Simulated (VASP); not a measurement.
# TiTe2 (P-3m1) in VASP: a series of runs

The runs below take TiTe2 through relaxation of cell and atoms, relaxation of shape and atoms at fixed volume, with PBEsol.

Program: VASP 6.6.1. These are calculated values, not measurements. Logs are shortened: lines on timing, memory, paths and dates and some standing lists are left out, and cuts for length are marked.

## (1) The cell of the first run

It takes space group P-3m1 (No. 164, trigonal). The conventional cell has a = 3.777 Å, b = 3.777 Å, c = 6.498 Å, α = 90.00°, β = 90.00°, γ = 120.00°. Ti (site symmetry -3m) has 6 Te at 2.77 Å and 6 Ti at 3.78 Å within 3.8 Å. Within 3.8 Å of Te (site symmetry 3m) lie 3 Ti at 2.77 Å and 9 Te at 3.78 Å.

## (2) Relaxation of cell and atoms, PBEsol

File INCAR:

```
PREC = Accurate ; ENCUT = 600
EDIFF = 1E-7 ; ISMEAR = 0
SIGMA = 0.1 ; LREAL = False
LASPH = True ; NELM = 60
ALGO = Normal ; ISIF = 3
LWAVE = False ; LCHARG = False
GGA = PS ; IBRION = 2
NSW = 100 ; EDIFFG = -0.002
```

File KPOINTS:

```
regular mesh
0
Gamma
  15 15 8
```

File POSCAR:

```
TiTe2
1.0
    3.7770000000      0.0000000000      0.0000000000
   -1.8885000000      3.2709779501      0.0000000000
    0.0000000000      0.0000000000      6.4980000000
Ti Te
1 2
Direct
    0.0000000000      0.0000000000      0.0000000000
    0.6666666667      0.3333333333      0.2628000000
    0.3333333333      0.6666666667      0.7372000000
```

Potentials or basis: VASP PAW PBE potentials, release 64 (Ti_sv, Te).

Started as:

```bash
cat potpaw_PBE.64/Ti_sv/POTCAR potpaw_PBE.64/Te/POTCAR > POTCAR
mpirun -np 1 vasp_std > vasp.out
```

OUTCAR:

```text
PREC = Accurate
   ENCUT = 600
   EDIFF = 1E-7
   ISMEAR = 0
   LREAL = False
   LASPH = True
   NELM = 60
   ISIF = 3
   GGA = PS
   IBRION = 2
   NSW = 100
   EDIFFG = -0.002

 ion  position               nearest neighbor table
   1  0.000  0.000  0.000-   2 2.77   3 2.77   2 2.77   3 2.77   2 2.77   3 2.77
   2  0.667  0.333  0.263-   1 2.77   1 2.77   1 2.77
   3  0.333  0.667  0.737-   1 2.77   1 2.77   1 2.77

  LATTYP: Found a hexagonal cell.
 ALAT       =     3.7770000000
 C/A-ratio  =     1.7204130262

  Lattice vectors:

 A1 = (   3.7770000000,   0.0000000000,   0.0000000000)
 A2 = (  -1.8885000000,   3.2709779501,   0.0000000000)
 A3 = (   0.0000000000,   0.0000000000,   6.4980000000)

Analysis of symmetry for initial positions (statically):
=====================================================================
 Subroutine PRICEL returns:
 Original cell was already a primitive cell.

 Routine SETGRP: Setting up the symmetry group for a
 hexagonal supercell.

 Subroutine GETGRP returns: Found 12 space group operations
 (whereof 12 operations were pure point group operations)
 out of a pool of 24 trial point group operations.

The static configuration has the point symmetry D_3d.

Analysis of symmetry for dynamics (positions and initial velocities):
=====================================================================
 Subroutine PRICEL returns:
 Original cell was already a primitive cell.

 Routine SETGRP: Setting up the symmetry group for a
 hexagonal supercell.

 Subroutine GETGRP returns: Found 12 space group operations
 (whereof 12 operations were pure point group operations)
 out of a pool of 24 trial point group operations.

The dynamic configuration has the point symmetry D_3d.

 Subroutine INISYM returns: Found 12 space group operations
 (whereof 12 operations are pure point group operations),
 and found     1 'primitive' translations

----------------------------------------------------------------------------------------

                                     Primitive cell

  volume of cell :      80.2794

  direct lattice vectors                    reciprocal lattice vectors
     3.777000000  0.000000000  0.000000000     0.264760392  0.152859484  0.000000000
    -1.888500000  3.270977950  0.000000000     0.000000000  0.305718967  0.000000000
     0.000000000  0.000000000  6.498000000     0.000000000  0.000000000  0.153893506

  length of vectors
     3.777000000  3.777000000  6.498000000     0.305718967  0.305718967  0.153893506

  position of ions in fractional coordinates (direct lattice)
     0.000000000  0.000000000  0.000000000
     0.666666667  0.333333333  0.262800000
     0.333333333  0.666666667  0.737200000

  ion indices of the primitive-cell ions
   primitive index   ion index
                 1           1
                 2           2
                 3           3

----------------------------------------------------------------------------------------

 KPOINTS: regular mesh

Automatic generation of k-mesh.
 Grid dimensions read from file:
 generate k-points for:   15   15    8

 Generating k-lattice:

  Cartesian coordinates                     Fractional coordinates (reciprocal lattice)
     0.017650693  0.010190632  0.000000000     0.066666667 -0.000000000  0.000000000
     0.000000000  0.020381264  0.000000000     0.000000000  0.066666667  0.000000000
     0.000000000  0.000000000  0.019236688     0.000000000  0.000000000  0.125000000

  Length of vectors
     0.020381264  0.020381264  0.019236688

  Shift w.r.t. Gamma in fractional coordinates (k-lattice)
     0.000000000  0.000000000  0.000000000

 Subroutine IBZKPT returns following result:
 ===========================================

 Found    192 irreducible k-points:

 Following reciprocal coordinates:
            Coordinates               Weight
  0.000000  0.000000  0.000000      1.000000
  0.066667  0.000000  0.000000      6.000000
  0.133333 -0.000000  0.000000      6.000000
  0.200000  0.000000  0.000000      6.000000
  0.266667 -0.000000  0.000000      6.000000
  0.333333 -0.000000  0.000000      6.000000
[... 16 lines left out ...]
  0.333333  0.200000  0.000000     12.000000
  0.400000  0.200000  0.000000      6.000000
 [... further k-points ...]
   k-points           NKPTS =    192   k-points in BZ     NKDIM =    192   number of bands    NBANDS=     16
   number of dos      NEDOS =    301   number of ions     NIONS =      3
   total plane-waves  NPLWV =  48600
   dimension x,y,z NGX =    30 NGY =   30 NGZ =   54
   dimension x,y,z NGXF=    60 NGYF=   60 NGZF=  108
   ions per type =               1   2
   NGX,Y,Z   is equivalent  to a cutoff of  13.20, 13.20, 13.82 a.u.
   NGXF,Y,Z  is equivalent  to a cutoff of  26.41, 26.41, 27.63 a.u.
 SYSTEM =  unknown system
   PREC   = accura    normal or accurate (medium, high low for compatibility)
   ISTART =      0    job   : 0-new  1-cont  2-samecut
   ICHARG =      2    charge: 1-file 2-atom 10-const
   ISPIN  =      1    spin polarized calculation?
   LNONCOLLINEAR =      F non collinear calculations
   LSORBIT =      F    spin-orbit coupling
   LASPH  =      T    aspherical Exc in radial PAW
   ENCUT  =  600.0 eV  44.10 Ry    6.64 a.u.   7.54  7.54 12.98*2*pi/ulx,y,z
   NELM   =     60;   NELMIN=  2; NELMDL= -5     # of ELM steps
   EDIFF  = 0.1E-06   stopping-criterion for ELM
   LREAL  =      F    real-space projection
   EDIFFG = -.2E-02   stopping-criterion for IOM
   NSW    =    100    number of steps for IOM
   IBRION =      2    ionic relax: 0-MD 1-quasi-New 2-CG
   NFREE  =      1    steps in history (QN), initial steepest desc. (CG)
   ISIF   =      3    stress and relaxation
   ISYM   =      2    0-nonsym 1-usesym 2-fastsym
   POTIM  = 0.5000    time-step for ionic-motion
   TEBEG  =    0.0;   TEEND  =   0.0 temperature during run
   PSTRESS=    0.0 pullay stress
   NELECT =      24.0000    total number of electrons
   NUPDOWN=      -1.0000    fix difference up-down
   EMIN   =  10.00;   EMAX   =-10.00  energy-range for DOS
   EFERMI =   0.00;   METHOD = LEGACY
   ISMEAR =     0;   SIGMA  =   0.10  broadening in eV -4-tet -1-fermi 0-gaus
   EFERMI_NEDOS =   21; number of points for ismear=-14 and -15
   IALGO  =     38    algorithm
   IMIX   =      4    mixing-type and parameters
     AMIX     =   0.40;   BMIX     =  1.00
     AMIX_MAG =   1.60;   BMIX_MAG =  1.00
  volume/ion in A,a.u.               =      26.76       180.58
  Fermi-wavevector in a.u.,A,eV,Ry     =   1.094655  2.068597 16.303438  1.198269
  Thomas-Fermi vector in A             =   2.230964
   LORBIT       =      0    0 simple, 1 ext, 2 COOP (PROOUT), +10 PAW based schemes
   GGA     = PS    functional components
   LHFCALC =     F    Hartree Fock is set to
   AEXX    =    0.0000 exact exchange contribution
   IVDW    =     0    specifies the selected vdW correction
   LEPSILON=     F    determine dielectric tensor
   LRPA    =     F    only Hartree local field effects (RPA)
 conjugate gradient relaxation of ions
 non-spin polarized calculation
 Gauss-broadening in eV      SIGMA  =   0.10
  energy-cutoff  :      600.00
  volume of cell :       80.28
 maximum number of plane-waves:      2714
   NGX = 15   NGY = 15   NGZ = 25

--------------------------------------- Ionic step        1  -------------------------------------------

 number of electron      24.0000002 magnetization

 Free energy of the ion-electron system (eV)
  ---------------------------------------------------
  ext. energy  EPLUGINS =         0.00000000
  ---------------------------------------------------
  free energy    TOTEN  =       -17.51387210 eV

  energy without entropy =      -17.50644690  energy(sigma->0) =      -17.51015950

------------------------ aborting loop because EDIFF is reached ----------------------------------------

  FORCE on cell =-STRESS in cart. coord.  units (eV):
  Direction    XX          YY          ZZ          XY          YZ          ZX
  --------------------------------------------------------------------------------------
  -------------------------------------------------------------------------------------
  Total       -1.2854324     -1.2854324     -0.7761637     -0.0000000     -0.0000000      0.0000000
  in kB      -25.6540260    -25.6540260    -15.4902918     -0.0000000     -0.0000000      0.0000000
  external PRESSURE =     -22.2661146 kB  Pullay stress =       0.0000000 kB
[... 92 lines left out ...]
  FREE ENERGIE OF THE ION-ELECTRON SYSTEM (eV)
  ---------------------------------------------------
  free  energy   TOTEN  =       -17.5343595859 eV

  energy  without entropy=      -17.5270547235  energy(sigma->0) =      -17.53070715

[... ionic steps 4 to 14 ...]

--------------------------------------- Ionic step       15  -------------------------------------------

 number of electron      24.0000001 magnetization

------------------------ aborting loop because EDIFF is reached ----------------------------------------

  FORCE on cell =-STRESS in cart. coord.  units (eV):
  Direction    XX          YY          ZZ          XY          YZ          ZX
  --------------------------------------------------------------------------------------
  -------------------------------------------------------------------------------------
  Total       -0.0093975     -0.0093975      0.0071690      0.0000000     -0.0000000      0.0000000
  in kB       -0.1975423     -0.1975423      0.1506961      0.0000000     -0.0000000      0.0000000
  external PRESSURE =      -0.0814628 kB  Pullay stress =       0.0000000 kB
[... 59 lines left out ...]
  energy  without entropy=      -17.5353773404  energy(sigma->0) =      -17.53908142

--------------------------------------- Ionic step       17  -------------------------------------------

 number of electron      24.0000001 magnetization

 Free energy of the ion-electron system (eV)
  ---------------------------------------------------
  ext. energy  EPLUGINS =         0.00000000
  ---------------------------------------------------
  free energy    TOTEN  =       -17.54278632 eV

  energy without entropy =      -17.53537467  energy(sigma->0) =      -17.53908049

 E-fermi :   7.3493     XC(G=0): -10.2594

 val. band max:        7.3457061332   @ k =   0.0667   0.0000   0.5000
 cond. band min:       7.3501986532   @ k =   0.1333  -0.0000   0.1250
 fundamental gap:      0.0044925199
 Fermi energy:         7.3493253999

 k-point     1 :       0.0000    0.0000    0.0000
  band No.  band energies     occupation
      1     -49.7835      2.00000
      2     -26.1489      2.00000
      3     -26.1489      2.00000
      4     -26.1199      2.00000
      5      -5.3903      2.00000
      6      -3.7624      2.00000
[... 8 lines left out ...]
     15       8.6370      0.00000
     16      10.5349      0.00000
[... 420 lines left out ...]
  band No.  band energies     occupation
      1     -49.7789      2.00000
      2     -26.1972      2.00000
      3     -26.1735      2.00000
      4     -26.1058      2.00000
      5      -3.2707      2.00000
      6      -3.0950      2.00000
[... 8 lines left out ...]
     15       8.8868      0.00000
     16       9.6532      0.00000

 [... further k-points ...]

------------------------ aborting loop because EDIFF is reached ----------------------------------------

  FORCE on cell =-STRESS in cart. coord.  units (eV):
  Direction    XX          YY          ZZ          XY          YZ          ZX
  --------------------------------------------------------------------------------------
  -------------------------------------------------------------------------------------
  Total        0.0023821      0.0023821     -0.0054724      0.0000000      0.0000000      0.0000000
  in kB        0.0500961      0.0500961     -0.1150869      0.0000000      0.0000000      0.0000000
  external PRESSURE =      -0.0049649 kB  Pullay stress =       0.0000000 kB
[... 18 lines left out ...]
  FREE ENERGIE OF THE ION-ELECTRON SYSTEM (eV)
  ---------------------------------------------------
  free  energy   TOTEN  =       -17.5427863164 eV

  energy  without entropy=      -17.5353746694  energy(sigma->0) =      -17.53908049

 reached required accuracy - stopping structural energy minimisation
```

It took 49 min on 1 thread of AMD EPYC 7R13 (Zen 3), shared host; peak memory 0.44 GiB.

What came out:

- Free energy: -17.5428 eV
- Relaxed volume: 25.39 Å³/atom
- Relaxed cell: a = 3.696 Å, b = 3.696 Å, c = 6.440 Å, α = 90.00°, β = 90.00°, γ = 120.00°
- Space group after relaxing (to 0.1 Å): P-3m1 (No. 164)
- Energy gained by relaxing: 9.6 meV/atom
- Ionic steps: 17
- Pressure after relaxing: 0.0 GPa
- Band gap on the k mesh: zero (bands 12 and 13 overlap by 0.81 eV)

Step by step:
```
step  energy change (eV)  largest force (eV/Å)  pressure (GPa)  volume (Å³)
   1              0.0000                0.0947           -2.23        80.28
   2             -0.0130                0.4013            1.55        76.03
   3             -0.0205                0.2082            0.04        77.59
   4             -0.0256                0.1304            0.01        77.21
   5             -0.0277                0.0373           -0.02        76.77
   6             -0.0277                0.0408           -0.02        76.78
   7             -0.0280                0.0307           -0.06        76.72
   8             -0.0287                0.0002           -0.14        76.52
   9             -0.0280                0.0647           -0.28        76.12
  10             -0.0288                0.0143           -0.17        76.43
  11             -0.0288                0.0234            0.15        76.01
  12             -0.0289                0.0055            0.00        76.21
  13             -0.0289                0.0050            0.00        76.22
  14             -0.0289                0.0046           -0.09        76.32
  15             -0.0289                0.0047           -0.01        76.22
  16             -0.0289                0.0028           -0.01        76.21
  17             -0.0289                0.0001            0.00        76.18
```

Final structure:
```cif
data_structure
_symmetry_space_group_name_H-M 'P 1'
_symmetry_Int_Tables_number 1
_cell_length_a 3.6960
_cell_length_b 3.6960
_cell_length_c 6.4397
_cell_angle_alpha 90.000
_cell_angle_beta 90.000
_cell_angle_gamma 120.000
_cell_volume 76.18
loop_
_atom_site_label
_atom_site_type_symbol
_atom_site_fract_x
_atom_site_fract_y
_atom_site_fract_z
_atom_site_occupancy
Ti1 Ti 0.00000 0.00000 0.00000 1
Te1 Te 0.66667 0.33333 0.26774 1
Te2 Te 0.33333 0.66667 0.73226 1
```

Caveat: the PAW data sets were made with another functional, which shifts forces and pressure a little; spin-orbit coupling is left out, which moves the levels of the heavy elements; this functional lacks dispersion, which binds layers or chains, so the pressure and a relaxed spacing across them are unreliable.

## (3) Relaxation of shape and atoms at fixed volume, PBEsol (26.94 Å³/atom)

This run uses another cell than the first one, of 26.94 Å³/atom.

File INCAR:

```
SYSTEM = TiTe2
PREC = Accurate
ENCUT = 600
EDIFF = 1E-6
ISMEAR = 0
SIGMA = 0.1
LREAL = .FALSE.
LASPH = .TRUE.
NELM = 60
ALGO = Normal
ISIF = 4
LWAVE = .FALSE.
LCHARG = .FALSE.
GGA = PS
IBRION = 2
NSW = 50
EDIFFG = -0.01
```

File KPOINTS:

```
Automatic mesh
0
G
  15 15 8
  0 0 0
```

File POSCAR:

```
TiTe2
1.0
    3.7562736475      0.0000000000      0.0000000000
   -1.8781368237      3.2530284023      0.0000000000
    0.0000000000      0.0000000000      6.6140818359
Ti Te
1 2
Direct
    0.0000000000      0.0000000000      0.0000000000
    0.6666666667      0.3333333333      0.2625818743
    0.3333333333      0.6666666667      0.7374181257
```

Potentials or basis: VASP PAW PBE potentials, release 64 (Ti_sv, Te).

Started as:

```bash
cat potpaw_PBE.64/Ti_sv/POTCAR potpaw_PBE.64/Te/POTCAR > POTCAR
mpirun -np 1 vasp_std > vasp.out
```

Wall time 17 min (1 thread of AMD EPYC 7R13 (Zen 3), shared host); peak memory 0.43 GiB.

The run converged. Its results:

- Free energy: -17.5178 eV
- Energy gained by relaxing: 2.7 meV/atom
- Ionic steps: 6
- Pressure after relaxing: -1.5 GPa
- Largest force after relaxing: 0.005 eV/Å
- Band gap on the k mesh: zero (bands 12 and 13 overlap by 0.73 eV)

Forces in eV/Å, atoms in the order of the input:
```
Ti   0.000  0.000  0.000
Te   0.000  0.000 -0.005
Te   0.000  0.000  0.005
```

The path:
```
step  energy change (eV)  largest force (eV/Å)  pressure (GPa)  volume (Å³)
   1              0.0000                0.2322           -2.67        80.82
   2             -0.0041                0.1324           -2.30        80.82
   3             -0.0059                0.0127           -1.85        80.82
   4             -0.0070                0.0099           -1.74        80.82
   5             -0.0080                0.0062           -1.60        80.82
   6             -0.0081                0.0047           -1.51        80.82
```

Final structure:
```yaml
crystal:
  lattice:
    - [3.73295, 0.00000, 0.00000]
    - [-1.86647, 3.23283, 0.00000]
    - [0.00000, 0.00000, 6.69699]
  atoms:
    - { symbol: Ti, position: [0.00000, 0.00000, 0.00000] }
    - { symbol: Te, position: [0.66667, 0.33333, 0.25723] }
    - { symbol: Te, position: [0.33333, 0.66667, 0.74277] }
```

Levels at points of the mesh, in eV from the Fermi level:
```csv
k point,band 8,band 9,band 10,band 11,band 12,band 13,band 14,band 15,band 16
"(0.00, 0.00, 0.00)",-1.59,-1.59,0.23,0.25,0.40,0.40,1.19,1.19,3.24
"(0.00, 0.00, 0.50)",-2.70,-1.54,-1.54,0.40,0.40,0.94,0.96,0.96,3.56
```

Caveat: the PAW data sets were made with another functional, which shifts forces and pressure a little; spin-orbit coupling is left out, which moves the levels of the heavy elements; this functional lacks dispersion, which binds layers or chains, so the pressure and a relaxed spacing across them are unreliable.
